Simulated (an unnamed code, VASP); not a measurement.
# KZn5Ir: VASP beside the unnamed code

```
CELL_PARAMETERS angstrom
4.06435 0.00000 0.00000
0.00000 4.06435 0.00000
0.00000 0.00000 7.13843
ATOMIC_POSITIONS crystal
K 0.50000 0.50000 0.00000
Zn 0.50000 0.00000 0.72620
Zn 0.00000 0.50000 0.72620
Zn 0.50000 0.00000 0.27380
Zn 0.00000 0.50000 0.27380
Zn 0.00000 0.00000 0.00000
Ir 0.00000 0.00000 0.50000
```

Alike in both runs: task relaxation of cell and atoms; functional PBE; k mesh 4 × 4 × 4; occupations gaussian, width 0.1 eV; no spin polarisation.

|  | VASP | unnamed code |
| --- | --- | --- |
| version | VASP 6.6.1 | unnamed code |
| potentials or method | VASP PAW PBE potentials, release 64 (K_sv, Zn, Ir), cutoff 600 eV | scalar-relativistic, plane waves, PAW |
| valence electrons in the cell | 78 | 86 |

The unnamed code gave:

* gap on the k mesh at the Fermi level, each at its own relaxed structure (eV): none
* relaxed volume (Å³/atom): 22.07
* relaxed length of the cell vector where the two differ most in proportion (Å): 7.959

Which values does VASP return?

gap on the k mesh at the Fermi level, each at its own relaxed structure (eV): none; relaxed volume (Å³/atom): 22.27; relaxed length of the cell vector where the two differ most in proportion (Å): 8.030.

A gap of «none» marks a metal or a gap that the smearing closes. VASP's potentials hold 78 valence electrons a cell and the unnamed code's 86, so a difference there can come from the potentials and not from the codes.

The k mesh is coarse, so the values compare programs but aren't converged. Neither program's run includes spin-orbit coupling. Noted on VASP's run: the volume moved by over 15 %.

Run times:

- unnamed code: 175 s of wall time on 1 thread of an Arm Neoverse N1, started by `dft run input.yaml --threads 1 --pin off --max-ram 2560MiB --backend cpu --events-out ev --progress --plain --runs-dir out`.

Each run was timed once on a shared host, so it is rough. The unnamed code's time covers its whole relaxation, of 10 steps. The unnamed code was a development build. These times show the scale of the cost.
